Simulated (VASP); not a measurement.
# Ti2Co (Fm-3m) in VASP: relaxation of cell and atoms with PBE

Aim: the relaxation of cell and atoms of Ti2Co with PBE.

Program: VASP 6.6.1. These are calculated values, not measurements. Logs are shortened: lines on timing, memory, paths and dates and some standing lists are left out, and cuts for length are marked.

### Step 1. The cell of the first run

The structure is cubic, space group Fm-3m (No. 225). Conventional cell: a = 5.324 Å, b = 5.324 Å, c = 5.324 Å, α = 90.00°, β = 90.00°, γ = 90.00°. Within 3.0 Å of Ti (site symmetry -43m) lie 4 Co at 2.31 Å and 6 Ti at 2.66 Å. Co (site symmetry m-3m) has 8 Ti at 2.31 Å within 3.0 Å.

### Step 2. Relaxation of cell and atoms, PBE

File INCAR:

```
ALGO = Fast
EDIFF = 1E-6
EDIFFG = -0.04
ENCUT = 600
GGA = PE
IBRION = 2
ISIF = 3
ISMEAR = 0
LASPH = True
LCHARG = False
LREAL = False
LWAVE = False
NELM = 80
NSW = 90
PREC = Accurate
SIGMA = 0.1
```

File KPOINTS:

```
k-points
0
Gamma
  6 6 6
```

File POSCAR:

```
Ti2Co
1.0
    0.0000000000      2.6622340596      2.6622340596
    2.6622340596      0.0000000000      2.6622340596
    2.6622340596      2.6622340596      0.0000000000
Ti Co
2 1
Direct
    0.2500000000      0.2500000000      0.2500000000
    0.7500000000      0.7500000000      0.7500000000
    0.0000000000      0.0000000000      0.0000000000
```

Potentials or basis: VASP PAW PBE potentials, release 64 (Ti_sv, Co).

On the command line:

```sh
$ cat potpaw_PBE.64/Ti_sv/POTCAR potpaw_PBE.64/Co/POTCAR > POTCAR
$ mpirun -np 1 vasp_std > vasp.out
```

OUTCAR:

```text
EDIFF = 1E-6
   EDIFFG = -0.04
   ENCUT = 600
   GGA = PE
   IBRION = 2
   ISIF = 3
   ISMEAR = 0
   LASPH = True
   LREAL = False
   NELM = 80
   NSW = 90
   PREC = Accurate

 ion  position               nearest neighbor table
   1  0.250  0.250  0.250-   3 2.31   3 2.31   3 2.31   3 2.31   2 2.66   2 2.66   2 2.66   2 2.66
                             2 2.66   2 2.66
   2  0.750  0.750  0.750-   3 2.31   3 2.31   3 2.31   3 2.31   1 2.66   1 2.66   1 2.66   1 2.66
                             1 2.66   1 2.66
   3  0.000  0.000  0.000-   2 2.31   2 2.31   2 2.31   1 2.31   2 2.31   1 2.31   1 2.31   1 2.31

  LATTYP: Found a face centered cubic cell.
 ALAT       =     5.3244681192

  Lattice vectors:

 A1 = (   0.0000000000,   2.6622340596,   2.6622340596)
 A2 = (   2.6622340596,   0.0000000000,   2.6622340596)
 A3 = (   2.6622340596,   2.6622340596,   0.0000000000)

Analysis of symmetry for initial positions (statically):
=====================================================================
 Subroutine PRICEL returns:
 Original cell was already a primitive cell.

 Routine SETGRP: Setting up the symmetry group for a
 face centered cubic supercell.

 Subroutine GETGRP returns: Found 48 space group operations
 (whereof 48 operations were pure point group operations)
 out of a pool of 48 trial point group operations.

The static configuration has the point symmetry O_h .

Analysis of symmetry for dynamics (positions and initial velocities):
=====================================================================
 Subroutine PRICEL returns:
 Original cell was already a primitive cell.

 Routine SETGRP: Setting up the symmetry group for a
 face centered cubic supercell.

 Subroutine GETGRP returns: Found 48 space group operations
 (whereof 48 operations were pure point group operations)
 out of a pool of 48 trial point group operations.

The dynamic configuration has the point symmetry O_h .

 Subroutine INISYM returns: Found 48 space group operations
 (whereof 48 operations are pure point group operations),
 and found     1 'primitive' translations

----------------------------------------------------------------------------------------

                                     Primitive cell

  volume of cell :      37.7371

  direct lattice vectors                    reciprocal lattice vectors
     0.000000000  2.662234060  2.662234060    -0.187812187  0.187812187  0.187812187
     2.662234060  0.000000000  2.662234060     0.187812187 -0.187812187  0.187812187
     2.662234060  2.662234060  0.000000000     0.187812187  0.187812187 -0.187812187

  length of vectors
     3.764967513  3.764967513  3.764967513     0.325300249  0.325300249  0.325300249

  position of ions in fractional coordinates (direct lattice)
     0.250000000  0.250000000  0.250000000
     0.750000000  0.750000000  0.750000000
     0.000000000  0.000000000  0.000000000

  ion indices of the primitive-cell ions
   primitive index   ion index
                 1           1
                 2           2
                 3           3

----------------------------------------------------------------------------------------

 KPOINTS: k-points

Automatic generation of k-mesh.
 Grid dimensions read from file:
 generate k-points for:    6    6    6

 Generating k-lattice:

  Cartesian coordinates                     Fractional coordinates (reciprocal lattice)
    -0.031302031  0.031302031  0.031302031     0.166666667  0.000000000  0.000000000
     0.031302031 -0.031302031  0.031302031     0.000000000  0.166666667  0.000000000
     0.031302031  0.031302031 -0.031302031     0.000000000  0.000000000  0.166666667

  Length of vectors
     0.054216708  0.054216708  0.054216708

  Shift w.r.t. Gamma in fractional coordinates (k-lattice)
     0.000000000  0.000000000  0.000000000

 Subroutine IBZKPT returns following result:
 ===========================================

 Found     16 irreducible k-points:

 Following reciprocal coordinates:
            Coordinates               Weight
  0.000000  0.000000  0.000000      1.000000
  0.166667  0.000000  0.000000      8.000000
  0.333333  0.000000  0.000000      8.000000
  0.500000  0.000000  0.000000      4.000000
  0.166667  0.166667  0.000000      6.000000
  0.333333  0.166667  0.000000     24.000000
[... 8 lines left out ...]
 -0.333333  0.333333  0.166667     24.000000
 -0.333333  0.500000  0.166667     12.000000
   k-points           NKPTS =     16   k-points in BZ     NKDIM =     16   number of bands    NBANDS=     20
   number of dos      NEDOS =    301   number of ions     NIONS =      3
   total plane-waves  NPLWV =  27000
   dimension x,y,z NGX =    30 NGY =   30 NGZ =   30
   dimension x,y,z NGXF=    60 NGYF=   60 NGZF=   60
   ions per type =               2   1
   NGX,Y,Z   is equivalent  to a cutoff of  13.25, 13.25, 13.25 a.u.
   NGXF,Y,Z  is equivalent  to a cutoff of  26.49, 26.49, 26.49 a.u.
 SYSTEM =  unknown system
   PREC   = accura    normal or accurate (medium, high low for compatibility)
   ISTART =      0    job   : 0-new  1-cont  2-samecut
   ICHARG =      2    charge: 1-file 2-atom 10-const
   ISPIN  =      1    spin polarized calculation?
   LNONCOLLINEAR =      F non collinear calculations
   LSORBIT =      F    spin-orbit coupling
   LASPH  =      T    aspherical Exc in radial PAW
   ENCUT  =  600.0 eV  44.10 Ry    6.64 a.u.   7.52  7.52  7.52*2*pi/ulx,y,z
   NELM   =     80;   NELMIN=  2; NELMDL= -5     # of ELM steps
   EDIFF  = 0.1E-05   stopping-criterion for ELM
   LREAL  =      F    real-space projection
   EDIFFG = -.4E-01   stopping-criterion for IOM
   NSW    =     90    number of steps for IOM
   IBRION =      2    ionic relax: 0-MD 1-quasi-New 2-CG
   NFREE  =      1    steps in history (QN), initial steepest desc. (CG)
   ISIF   =      3    stress and relaxation
   ISYM   =      2    0-nonsym 1-usesym 2-fastsym
   POTIM  = 0.5000    time-step for ionic-motion
   TEBEG  =    0.0;   TEEND  =   0.0 temperature during run
   PSTRESS=    0.0 pullay stress
   NELECT =      33.0000    total number of electrons
   NUPDOWN=      -1.0000    fix difference up-down
   EMIN   =  10.00;   EMAX   =-10.00  energy-range for DOS
   EFERMI =   0.00;   METHOD = LEGACY
   ISMEAR =     0;   SIGMA  =   0.10  broadening in eV -4-tet -1-fermi 0-gaus
   EFERMI_NEDOS =   21; number of points for ismear=-14 and -15
   IALGO  =     68    algorithm
   IMIX   =      4    mixing-type and parameters
     AMIX     =   0.40;   BMIX     =  1.00
     AMIX_MAG =   1.60;   BMIX_MAG =  1.00
  volume/ion in A,a.u.               =      12.58        84.89
  Fermi-wavevector in a.u.,A,eV,Ry     =   1.565513  2.958390 33.345564  2.450830
  Thomas-Fermi vector in A             =   2.667978
   LORBIT       =      0    0 simple, 1 ext, 2 COOP (PROOUT), +10 PAW based schemes
   GGA     = PE    functional components
   LHFCALC =     F    Hartree Fock is set to
   AEXX    =    0.0000 exact exchange contribution
   IVDW    =     0    specifies the selected vdW correction
   LEPSILON=     F    determine dielectric tensor
   LRPA    =     F    only Hartree local field effects (RPA)
 conjugate gradient relaxation of ions
 non-spin polarized calculation
 RMM-DIIS sequential band-by-band and
 Gauss-broadening in eV      SIGMA  =   0.10
  energy-cutoff  :      600.00
  volume of cell :       37.74
 maximum number of plane-waves:      1278
   NGX = 15   NGY = 15   NGZ = 15

--------------------------------------- Ionic step        1  -------------------------------------------

 number of electron      33.0000011 magnetization

 Free energy of the ion-electron system (eV)
  ---------------------------------------------------
  ext. energy  EPLUGINS =         0.00000000
  ---------------------------------------------------
  free energy    TOTEN  =       -21.39808034 eV

  energy without entropy =      -21.38288485  energy(sigma->0) =      -21.39048260

 E-fermi :  11.1021     XC(G=0): -12.7922

 val. band max:       10.9779715366   @ k =   0.5000   0.3333   0.1667
 cond. band min:      11.1084223588   @ k =   0.5000   0.3333   0.1667
 fundamental gap:      0.1304508222
 Fermi energy:        11.1021308225

 k-point     1 :       0.0000    0.0000    0.0000
  band No.  band energies     occupation
      1     -45.4943      2.00000
      2     -45.1530      2.00000
      3     -21.9671      2.00000
      4     -21.9671      2.00000
      5     -21.9671      2.00000
      6     -21.3346      2.00000
[... 12 lines left out ...]
     19      11.9261      0.00000
     20      15.0324      0.00000
[... 587 lines left out ...]
 POSITION                                       TOTAL-FORCE (eV/Angst)
 -----------------------------------------------------------------------------------
      1.44902      1.44902      1.44902        -0.000000     -0.000000     -0.000000
      4.34707      4.34707      4.34707         0.000000      0.000000      0.000000
      0.00000      0.00000      0.00000        -0.000000     -0.000000      0.000000
 -----------------------------------------------------------------------------------
    total drift:                                0.000000     -0.000000      0.000000

  FREE ENERGIE OF THE ION-ELECTRON SYSTEM (eV)
  ---------------------------------------------------
  free  energy   TOTEN  =       -22.8561925839 eV

  energy  without entropy=      -22.8390477377  energy(sigma->0) =      -22.84762016

--------------------------------------- Ionic step        8  -------------------------------------------

 number of electron      32.9999980 magnetization

 Free energy of the ion-electron system (eV)
  ---------------------------------------------------
  ext. energy  EPLUGINS =         0.00000000
  ---------------------------------------------------
  free energy    TOTEN  =       -22.85625638 eV

  energy without entropy =      -22.83919975  energy(sigma->0) =      -22.84772807

 E-fermi :   7.9813     XC(G=0): -11.5087

 val. band max:        7.9366446424   @ k =  -0.3333   0.5000   0.1667
 cond. band min:       7.9866323308   @ k =   0.5000   0.1667   0.0000
 fundamental gap:      0.0499876884
 Fermi energy:         7.9813053968

 k-point     1 :       0.0000    0.0000    0.0000
  band No.  band energies     occupation
      1     -48.9382      2.00000
      2     -48.8101      2.00000
      3     -25.2700      2.00000
      4     -25.2700      2.00000
      5     -25.2700      2.00000
      6     -24.9795      2.00000
[... 12 lines left out ...]
     19       8.6569      0.00000
     20      10.9472      0.00000
[... 365 lines left out ...]
 POSITION                                       TOTAL-FORCE (eV/Angst)
 -----------------------------------------------------------------------------------
      1.44666      1.44666      1.44666        -0.000000     -0.000000      0.000000
      4.33999      4.33999      4.33999        -0.000000      0.000000     -0.000000
      0.00000      0.00000      0.00000         0.000000      0.000000     -0.000000
 -----------------------------------------------------------------------------------
    total drift:                                0.000000     -0.000000      0.000000

  FREE ENERGIE OF THE ION-ELECTRON SYSTEM (eV)
  ---------------------------------------------------
  free  energy   TOTEN  =       -22.8562563825 eV

  energy  without entropy=      -22.8391997476  energy(sigma->0) =      -22.84772807

 reached required accuracy - stopping structural energy minimisation
```

It took 7.3 min on 1 thread of Intel Xeon Platinum 8488C (Sapphire Rapids), shared host; peak memory 0.17 GiB.

What came out:

* Free energy: -22.8563 eV
* Relaxed volume: 16.15 Å³/atom
* Relaxed cell: a = 4.092 Å, b = 4.092 Å, c = 4.092 Å, α = 60.00°, β = 60.00°, γ = 60.00°
* Space group after relaxing (to 0.05 Å): Fm-3m (No. 225)
* Energy gained by relaxing: 486.1 meV/atom
* Ionic steps: 8
* Pressure after relaxing: 0.2 GPa

Step by step:
```
step  energy change (eV)  largest force (eV/Å)  pressure (GPa)  volume (Å³)
   1              0.0000                0.0000           52.87        37.74
   2              0.7750                0.0000          -18.54        65.25
   3              7.4907                0.0000           36.22        46.58
   4             -0.6720                0.0000          -16.35        56.94
   5             -1.3452                0.0000           -7.70        51.59
   6             -1.4419                0.0000           -1.18        49.04
   7             -1.4581                0.0000           -0.44        48.68
   8             -1.4582                0.0000            0.22        48.44
```

Final structure:
```yaml
crystal:
  lattice:
    - [0.00000, 2.89333, 2.89333]
    - [2.89333, 0.00000, 2.89333]
    - [2.89333, 2.89333, 0.00000]
  atoms:
    - { symbol: Ti, position: [0.25000, 0.25000, 0.25000] }
    - { symbol: Ti, position: [0.75000, 0.75000, 0.75000] }
    - { symbol: Co, position: [0.00000, 0.00000, 0.00000] }
```

Caveat: the volume moved by over 15 % at a fixed basis, so the end points are rough.
